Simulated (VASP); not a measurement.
A run of VASP 6.6.1 is set up as follows.

The input POSCAR:

```
MgCdSe2
1.0
    3.8766635389      0.0000000000      0.0000000000
   -1.9383317694      3.3572891066      0.0000000000
    0.0000000000      0.0000000000     13.5436269644
Mg Cd Se
2 2 4
Direct
    0.3333333333      0.6666666667      0.2500000000
    0.6666666667      0.3333333333      0.7500000000
    0.0000000000      0.0000000000      0.5000000000
    0.0000000000      0.0000000000      0.0000000000
    0.3333333333      0.6666666667      0.8745350363
    0.6666666667      0.3333333333      0.1254649637
    0.6666666667      0.3333333333      0.3745350363
    0.3333333333      0.6666666667      0.6254649637
```

The input INCAR.step1:

```
SYSTEM = MgCdSe2
ALGO = Normal ; EDIFF = 1E-5
ENCUT = 660 ; GGA = PE
GGA_COMPAT = .False. ; ISMEAR = -1
LASPH = .True. ; LCHARG = .False.
LREAL = .False. ; LWAVE = .True.
NBANDS = 36 ; NELM = 120
PREC = Accurate ; SIGMA = 0.03
```

The input INCAR.step2:

```
SYSTEM = MgCdSe2
ALGO = Normal ; BPARAM = 11.95
CPARAM = 0.0093 ; EDIFF = 1E-6
ENCUT = 660 ; GGA_COMPAT = .False.
ISIF = 2 ; ISMEAR = -1
ISTART = 1 ; IVDW_NL = 2
LASPH = .True. ; LCHARG = .False.
LMIXTAU = .True. ; LREAL = .False.
LUSE_VDW = .True. ; LWAVE = .False.
METAGGA = R2SCAN ; NBANDS = 36
NELM = 120 ; PREC = Accurate
SIGMA = 0.03
```

The input KPOINTS:

```
k-points
0
Gamma
  12 12 2
  0 0 0
```

Potentials or basis: VASP PAW PBE potentials, release 64 (Mg, Cd, Se).

Run with:

```sh
$ cat potpaw_PBE.64/Mg/POTCAR potpaw_PBE.64/Cd/POTCAR potpaw_PBE.64/Se/POTCAR > POTCAR
$ cp INCAR.step1 INCAR
$ mpirun -np 1 vasp_std > vasp.out
$ cp INCAR.step2 INCAR
$ mpirun -np 1 vasp_std > vasp.out
```

Q: Estimate the band gap on the k mesh.

A: 0.66 eV (least direct gap 0.92 eV).

Q: Estimate the largest force.

A: 0.064 eV/Å.

Q: Estimate the pressure.

A: 0.2 GPa.

Forces on the atoms (eV/Å):
```
Mg   0.000  0.000  0.000
Mg   0.000  0.000  0.000
Cd   0.000  0.000  0.000
Cd   0.000  0.000  0.000
Se   0.000  0.000 -0.064
Se   0.000  0.000  0.064
Se   0.000  0.000 -0.064
Se   0.000  0.000  0.064
```

Caveat: semilocal functionals underestimate gaps, and a narrow one can read as zero; the PAW data sets were made with another functional, which shifts forces and pressure a little. A k mesh can miss the band edges.

The VASP run behind this (8 atoms in its input) took 25 min on one MPI rank of Intel Xeon 8259CL. The host was shared with other jobs, which can slow a run.
